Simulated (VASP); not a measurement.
# KPrBr4 (P4/mmm) in VASP: a series of runs

The runs below take KPrBr4 through relaxation of shape and atoms at fixed volume, with PBE.

Everything below comes from runs of VASP 6.6.1. Logs are shortened: lines on timing, memory, paths and dates and some standing lists are left out, and cuts for length are marked.

## 1. The cell of the first run

It takes space group P4/mmm (No. 123, tetragonal). The conventional cell has a = 5.200 Å, b = 5.200 Å, c = 7.961 Å, α = 90.00°, β = 90.00°, γ = 90.00°. Within 4.5 Å of K (site symmetry 4/mmm) lie 8 Br at 3.42 Å. Pr (site symmetry 4/mmm) has 8 Br at 3.14 Å within 4.1 Å. Br (site symmetry 2mm) has 2 Pr at 3.14 Å and 2 K at 3.42 Å and 5 Br at 3.53 to 3.68 Å within 4.1 Å.

## 2. Relaxation of shape and atoms at fixed volume, PBE (35.88 Å³/atom)

The input, INCAR:

```
ALGO = Normal ; EDIFF = 1E-7
EDIFFG = -0.01 ; ENCUT = 500
GGA = PE ; GGA_COMPAT = False
IBRION = 2 ; ISIF = 4
ISMEAR = 0 ; LASPH = True
LCHARG = False ; LMAXMIX = 6
LREAL = False ; LWAVE = False
NELM = 200 ; NELMIN = 4
NSW = 50 ; PREC = Accurate
SIGMA = 0.02
```

The input, KPOINTS:

```
k-points
0
Gamma
  6 6 4
```

The input, POSCAR:

```
KPrBr4
1.0
    5.2002622249      0.0000000000      0.0000000000
    0.0000000000      5.2002622249      0.0000000000
    0.0000000000      0.0000000000      7.9612400613
K Pr Br
1 1 4
Direct
    0.5000000000      0.5000000000      0.5000000000
    0.0000000000      0.0000000000      0.0000000000
    0.5000000000      0.0000000000      0.7783794135
    0.0000000000      0.5000000000      0.2216205865
    0.5000000000      0.0000000000      0.2216205865
    0.0000000000      0.5000000000      0.7783794135
```

Potentials or basis: VASP PAW PBE potentials, release 64 (K_sv, Pr_3, Br), 4f in core.

Started as:

```bash
> cat potpaw_PBE.64/K_sv/POTCAR potpaw_PBE.64/Pr_3/POTCAR potpaw_PBE.64/Br/POTCAR > POTCAR
> mpirun -np 1 vasp_std > vasp.out
```

OUTCAR:

```text
EDIFF = 1E-7
   EDIFFG = -0.01
   ENCUT = 500
   GGA = PE
   IBRION = 2
   ISIF = 4
   ISMEAR = 0
   LASPH = True
   LREAL = False
   NELM = 200
   NELMIN = 4
   NSW = 50
   PREC = Accurate

 ion  position               nearest neighbor table
   1  0.500  0.500  0.500-
   2  0.000  0.000  0.000-   3 3.14   4 3.14   5 3.14   6 3.14   4 3.14   6 3.14   3 3.14   5 3.14

   3  0.500  0.000  0.778-   2 3.14   2 3.14
   4  0.000  0.500  0.222-   2 3.14   2 3.14
   5  0.500  0.000  0.222-   2 3.14   2 3.14
   6  0.000  0.500  0.778-   2 3.14   2 3.14

  LATTYP: Found a simple tetragonal cell.
 ALAT       =     5.2002622249
 C/A-ratio  =     1.5309305025

  Lattice vectors:

 A1 = (   5.2002622249,   0.0000000000,   0.0000000000)
 A2 = (   0.0000000000,   5.2002622249,   0.0000000000)
 A3 = (   0.0000000000,   0.0000000000,   7.9612400613)

Analysis of symmetry for initial positions (statically):
=====================================================================
 Subroutine PRICEL returns:
 Original cell was already a primitive cell.

 Routine SETGRP: Setting up the symmetry group for a
 simple tetragonal supercell.

 Subroutine GETGRP returns: Found 16 space group operations
 (whereof 16 operations were pure point group operations)
 out of a pool of 16 trial point group operations.

The static configuration has the point symmetry D_4h.

Analysis of symmetry for dynamics (positions and initial velocities):
=====================================================================
 Subroutine PRICEL returns:
 Original cell was already a primitive cell.

 Routine SETGRP: Setting up the symmetry group for a
 simple tetragonal supercell.

 Subroutine GETGRP returns: Found 16 space group operations
 (whereof 16 operations were pure point group operations)
 out of a pool of 16 trial point group operations.

The dynamic configuration has the point symmetry D_4h.

 Subroutine INISYM returns: Found 16 space group operations
 (whereof 16 operations are pure point group operations),
 and found     1 'primitive' translations

----------------------------------------------------------------------------------------

                                     Primitive cell

  volume of cell :     215.2936

  direct lattice vectors                    reciprocal lattice vectors
     5.200262225  0.000000000  0.000000000     0.192297995  0.000000000  0.000000000
[... 103 lines left out ...]
   TEBEG  =    0.0;   TEEND  =   0.0 temperature during run
   PSTRESS=    0.0 pullay stress
   NELECT =      48.0000    total number of electrons
   NUPDOWN=      -1.0000    fix difference up-down
   EMIN   =  10.00;   EMAX   =-10.00  energy-range for DOS
   EFERMI =   0.00;   METHOD = LEGACY
   ISMEAR =     0;   SIGMA  =   0.02  broadening in eV -4-tet -1-fermi 0-gaus
   EFERMI_NEDOS =   21; number of points for ismear=-14 and -15
   IALGO  =     38    algorithm
   IMIX   =      4    mixing-type and parameters
     AMIX     =   0.40;   BMIX     =  1.00
     AMIX_MAG =   1.60;   BMIX_MAG =  1.00
  volume/ion in A,a.u.               =      35.88       242.15
  Fermi-wavevector in a.u.,A,eV,Ry     =   0.992685  1.875903 13.407504  0.985424
  Thomas-Fermi vector in A             =   2.124514
   LORBIT       =      0    0 simple, 1 ext, 2 COOP (PROOUT), +10 PAW based schemes
   GGA     = PE    functional components
   LHFCALC =     F    Hartree Fock is set to
   AEXX    =    0.0000 exact exchange contribution
   IVDW    =     0    specifies the selected vdW correction
   LEPSILON=     F    determine dielectric tensor
   LRPA    =     F    only Hartree local field effects (RPA)
 conjugate gradient relaxation of ions
 non-spin polarized calculation
 Gauss-broadening in eV      SIGMA  =   0.02
  energy-cutoff  :      500.00
  volume of cell :      215.29
 maximum number of plane-waves:      5505
 NGX is ok and might be reduce to    40

--------------------------------------- Ionic step        1  -------------------------------------------

 number of electron      48.0000007 magnetization

 Free energy of the ion-electron system (eV)
  ---------------------------------------------------
  ext. energy  EPLUGINS =         0.00000000
  ---------------------------------------------------
  free energy    TOTEN  =       -23.26706705 eV

  energy without entropy =      -23.26706705  energy(sigma->0) =      -23.26706705

------------------------ aborting loop because EDIFF is reached ----------------------------------------

  FORCE on cell =-STRESS in cart. coord.  units (eV):
  Direction    XX          YY          ZZ          XY          YZ          ZX
  --------------------------------------------------------------------------------------
  -------------------------------------------------------------------------------------
  Total       -1.2180123     -1.2180123     -1.0848871      0.0000000      0.0000000      0.0000000
  in kB       -9.0642329     -9.0642329     -8.0735387      0.0000000      0.0000000      0.0000000
  external PRESSURE =      -8.7340015 kB  Pullay stress =       0.0000000 kB
[... 187 lines left out ...]
--------------------------------------- Ionic step        6  -------------------------------------------

 number of electron      48.0000006 magnetization

 Free energy of the ion-electron system (eV)
  ---------------------------------------------------
  ext. energy  EPLUGINS =         0.00000000
  ---------------------------------------------------
  free energy    TOTEN  =       -23.27320983 eV

  energy without entropy =      -23.27320983  energy(sigma->0) =      -23.27320983

 E-fermi :   0.1946     XC(G=0):  -7.7257

 val. band max:        0.0203323929   @ k =   0.5000   0.5000   0.0000
 cond. band min:       2.6789940431   @ k =   0.0000   0.0000   0.0000
 fundamental gap:      2.6586616503
 Fermi energy:         0.1946207286

 k-point     1 :       0.0000    0.0000    0.0000
  band No.  band energies     occupation
      1     -36.4148      2.00000
      2     -28.7691      2.00000
      3     -18.3443      2.00000
      4     -18.2359      2.00000
      5     -18.2359      2.00000
      6     -13.8668      2.00000
[... 733 lines left out ...]
     27       3.8845      0.00000
     28       4.6981      0.00000

 [... further k-points ...]

------------------------ aborting loop because EDIFF is reached ----------------------------------------

  FORCE on cell =-STRESS in cart. coord.  units (eV):
  Direction    XX          YY          ZZ          XY          YZ          ZX
  --------------------------------------------------------------------------------------
  -------------------------------------------------------------------------------------
  Total       -0.8323366     -0.8323366     -0.7926240      0.0000000      0.0000000      0.0000000
  in kB       -6.1941022     -6.1941022     -5.8985679      0.0000000      0.0000000      0.0000000
  external PRESSURE =      -6.0955908 kB  Pullay stress =       0.0000000 kB
[... 21 lines left out ...]
  FREE ENERGIE OF THE ION-ELECTRON SYSTEM (eV)
  ---------------------------------------------------
  free  energy   TOTEN  =       -23.2732098349 eV

  energy  without entropy=      -23.2732098349  energy(sigma->0) =      -23.27320983

 reached required accuracy - stopping structural energy minimisation
```

CONTCAR:

```text
KPrBr4
   1.00000000000000
     5.1801521402043740    0.0000000000000000    0.0000000000000000
     0.0000000000000000    5.1801521402043740   -0.0000000000000000
    -0.0000000000000000    0.0000000000000000    8.0231733695773322
  K               Pr              Br
     1     1     4
Direct
     0.5000000000000000    0.5000000000000000    0.5000000000000000
     0.0000000000000000    1.0000000000000000    0.0000000000000000
     0.5000000000000000    1.0000000000000000    0.7818914120789734
     1.0000000000000000    0.5000000000000000    0.2181085879210267
     0.5000000000000000    0.0000000000000000    0.2181085879210267
     0.0000000000000000    0.5000000000000000    0.7818914120789734

  0.00000000E+00  0.00000000E+00  0.00000000E+00
  0.00000000E+00  0.00000000E+00  0.00000000E+00
  0.00000000E+00  0.00000000E+00  0.00000000E+00
  0.00000000E+00  0.00000000E+00  0.00000000E+00
  0.00000000E+00  0.00000000E+00  0.00000000E+00
  0.00000000E+00  0.00000000E+00  0.00000000E+00
```

Wall time 11 min (1 thread of AMD EPYC 7R43 (Zen 3), shared host); peak memory 0.37 GiB.

Results:

```
Free energy               : -23.2732 eV
Energy gained by relaxing : 1.0 meV/atom
Ionic steps               : 6
Pressure after relaxing   : -0.6 GPa
Band gap on the k mesh    : 2.66 eV (least direct gap 2.91 eV)
```

Step by step:
| step | energy change (eV) | largest force (eV/Å) | pressure (GPa) | volume (Å³) |
| --- | --- | --- | --- | --- |
| 1 | 0.0000 | 0.0982 | -0.87 | 215.29 |
| 2 | -0.0018 | 0.0788 | -0.83 | 215.29 |
| 3 | -0.0050 | 0.0191 | -0.70 | 215.29 |
| 4 | -0.0019 | 0.1047 | -0.43 | 215.29 |
| 5 | -0.0055 | 0.0126 | -0.63 | 215.29 |
| 6 | -0.0061 | 0.0015 | -0.61 | 215.29 |

Final structure:
```
CELL_PARAMETERS angstrom
5.18015 0.00000 0.00000
0.00000 5.18015 0.00000
0.00000 0.00000 8.02317
ATOMIC_POSITIONS crystal
K 0.50000 0.50000 0.50000
Pr 0.00000 0.00000 0.00000
Br 0.50000 0.00000 0.78189
Br 0.00000 0.50000 0.21811
Br 0.50000 0.00000 0.21811
Br 0.00000 0.50000 0.78189
```

Levels at points of the mesh, in eV from the valence-band top:
| k point | band 21 | band 22 | band 23 | band 24 | band 25 | band 26 | band 27 | band 28 |
| --- | --- | --- | --- | --- | --- | --- | --- | --- |
| (0.00, 0.00, 0.00) | -0.67 | -0.65 | -0.65 | -0.54 | 2.66 | 2.85 | 3.88 | 4.59 |
| (0.50, 0.00, 0.00) | -1.39 | -1.31 | -1.02 | -0.83 | 2.75 | 3.39 | 3.98 | 4.24 |
| (0.50, 0.50, 0.00) | -1.10 | -0.60 | -0.23 | 0.00 | 2.91 | 3.12 | 3.66 | 3.66 |
| (0.00, 0.00, 0.50) | -0.68 | -0.68 | -0.61 | -0.61 | 2.73 | 2.86 | 4.91 | 4.91 |
| (0.50, 0.00, 0.50) | -1.51 | -1.47 | -1.25 | -1.11 | 2.80 | 3.36 | 3.86 | 4.68 |
| (0.50, 0.50, 0.50) | -1.35 | -0.62 | -0.19 | -0.05 | 2.99 | 3.31 | 3.58 | 3.58 |

Caveat: spin-orbit coupling is left out, which moves the levels of the heavy elements; the 4f electrons are frozen in the core, so they carry no moment and show no levels. A k mesh can miss the band edges.

## 3. Relaxation of shape and atoms at fixed volume, PBE (36.93 Å³/atom)

This run uses another cell than the first one, of 36.93 Å³/atom.

The input, INCAR:

```
  PREC = Accurate
  ENCUT = 500
  EDIFF = 1E-7
  ISMEAR = 0
  SIGMA = 0.02
  LREAL = False
  LASPH = True
  NELM = 200
  ALGO = Normal
  ISIF = 4
  LWAVE = False
  LCHARG = False
  GGA = PE
  IBRION = 2
  NSW = 50
  EDIFFG = -0.01
  GGA_COMPAT = False
  NELMIN = 4
  LMAXMIX = 6
```

The input, KPOINTS:

```
Automatic mesh
0
Gamma
  6 6 4
```

The input, POSCAR:

```
KPrBr4
1.0
    5.2357115251      0.0000000000      0.0000000000
    0.0000000000      5.2357115251      0.0000000000
    0.0000000000      0.0000000000      8.0825505152
K Pr Br
1 1 4
Direct
    0.5000000000      0.5000000000      0.5000000000
    0.0000000000      0.0000000000      0.0000000000
    0.5000000000      0.0000000000      0.7813393957
    0.0000000000      0.5000000000      0.2186606043
    0.5000000000      0.0000000000      0.2186606043
    0.0000000000      0.5000000000      0.7813393957
```

Potentials or basis: VASP PAW PBE potentials, release 64 (K_sv, Pr_3, Br), 4f in core.

Started as:

```bash
> cat potpaw_PBE.64/K_sv/POTCAR potpaw_PBE.64/Pr_3/POTCAR potpaw_PBE.64/Br/POTCAR > POTCAR
> mpirun -np 1 vasp_std > vasp.out
```

OUTCAR:

```text
PREC = Accurate
   ENCUT = 500
   EDIFF = 1E-7
   ISMEAR = 0
   LREAL = False
   LASPH = True
   NELM = 200
   ISIF = 4
   GGA = PE
   IBRION = 2
   NSW = 50
   EDIFFG = -0.01
   NELMIN = 4

 ion  position               nearest neighbor table
   1  0.500  0.500  0.500-
   2  0.000  0.000  0.000-   3 3.16   4 3.16   5 3.16   6 3.16   4 3.16   6 3.16   3 3.16   5 3.16

   3  0.500  0.000  0.781-   2 3.16   2 3.16
   4  0.000  0.500  0.219-   2 3.16   2 3.16
   5  0.500  0.000  0.219-   2 3.16   2 3.16
   6  0.000  0.500  0.781-   2 3.16   2 3.16

  LATTYP: Found a simple tetragonal cell.
 ALAT       =     5.2357115251
 C/A-ratio  =     1.5437348823

  Lattice vectors:

 A1 = (   5.2357115251,   0.0000000000,   0.0000000000)
 A2 = (   0.0000000000,   5.2357115251,   0.0000000000)
 A3 = (   0.0000000000,   0.0000000000,   8.0825505152)

[... 266 lines left out ...]
 E-fermi :  -0.0370     XC(G=0):  -7.6057

 val. band max:       -0.1512764788   @ k =   0.5000   0.5000   0.0000
 cond. band min:       2.5039591409   @ k =   0.0000   0.0000   0.0000
 fundamental gap:      2.6552356197
 Fermi energy:        -0.0370394696

 k-point     1 :       0.0000    0.0000    0.0000
  band No.  band energies     occupation
      1     -36.6571      2.00000
      2     -28.9986      2.00000
      3     -18.5654      2.00000
      4     -18.4633      2.00000
      5     -18.4633      2.00000
      6     -13.9582      2.00000
[... 854 lines left out ...]
--------------------------------------- Ionic step        6  -------------------------------------------

 number of electron      48.0000008 magnetization

 Free energy of the ion-electron system (eV)
  ---------------------------------------------------
  ext. energy  EPLUGINS =         0.00000000
  ---------------------------------------------------
  free energy    TOTEN  =       -23.23984201 eV

  energy without entropy =      -23.23984201  energy(sigma->0) =      -23.23984201

 E-fermi :   0.0090     XC(G=0):  -7.6013

 val. band max:       -0.1262831153   @ k =   0.5000   0.5000   0.0000
 cond. band min:       2.5250577137   @ k =   0.0000   0.0000   0.0000
 fundamental gap:      2.6513408289
 Fermi energy:         0.0089939738

 k-point     1 :       0.0000    0.0000    0.0000
  band No.  band energies     occupation
      1     -36.6156      2.00000
      2     -29.0336      2.00000
      3     -18.5304      2.00000
      4     -18.4265      2.00000
      5     -18.4265      2.00000
      6     -13.9613      2.00000
[... 768 lines left out ...]
  FREE ENERGIE OF THE ION-ELECTRON SYSTEM (eV)
  ---------------------------------------------------
  free  energy   TOTEN  =       -23.2398420124 eV

  energy  without entropy=      -23.2398420124  energy(sigma->0) =      -23.23984201

 reached required accuracy - stopping structural energy minimisation
```

OSZICAR:

```text
N       E                     dE             d eps       ncg     rms          rms(c)
DAV:   1     0.374022485570E+03    0.37402E+03   -0.20457E+04  1680   0.143E+03
DAV:   2     0.911495622523E+01   -0.36491E+03   -0.35682E+03  2252   0.306E+02
DAV:   3    -0.230159428417E+02   -0.32131E+02   -0.31936E+02  2432   0.882E+01
[... 59 lines left out ...]
DAV:   3    -0.232398364410E+02    0.48449E-03   -0.10374E-03  1868   0.175E-01    0.210E-02
DAV:   4    -0.232398414608E+02   -0.50198E-05   -0.51735E-05  1920   0.357E-02    0.119E-02
DAV:   5    -0.232398415568E+02   -0.96013E-07   -0.55177E-06  2708   0.996E-03    0.684E-03
DAV:   6    -0.232398419711E+02   -0.41424E-06   -0.22115E-06  1900   0.862E-03    0.183E-03
DAV:   7    -0.232398420124E+02   -0.41326E-07   -0.55678E-07  1660   0.329E-03
   6 F= -.23239842E+02 E0= -.23239842E+02  d E =-.229851E-03
```

Run time: 14 min. Hardware: 1 thread of AMD EPYC 7R43 (Zen 3), shared host; peak memory 0.39 GiB.

What came out:

- Free energy: -23.2398 eV
- Energy gained by relaxing: 1.1 meV/atom
- Ionic steps: 6
- Pressure after relaxing: -1.1 GPa
- Band gap on the k mesh: 2.65 eV (least direct gap 2.89 eV)

Step by step:
```
step  energy change (eV)  largest force (eV/Å)  pressure (GPa)  volume (Å³)
   1              0.0000                0.0937           -1.38       221.56
   2             -0.0018                0.0782           -1.34       221.56
   3             -0.0054                0.0306           -1.22       221.56
   4             -0.0047                0.0672           -0.96       221.56
   5             -0.0065                0.0121           -1.11       221.56
   6             -0.0067                0.0010           -1.11       221.56
```

Final structure:
```
K Pr Br
1.0
     5.21010    0.00000    0.00000
     0.00000    5.21010    0.00000
     0.00000    0.00000    8.16221
K Pr Br
1 1 4
Direct
  0.50000 0.50000 0.50000
  0.00000 0.00000 0.00000
  0.50000 0.00000 0.78502
  0.00000 0.50000 0.21498
  0.50000 0.00000 0.21498
  0.00000 0.50000 0.78502
```

Caveat: spin-orbit coupling is left out, which moves the levels of the heavy elements; the 4f electrons are frozen in the core, so they carry no moment and show no levels.
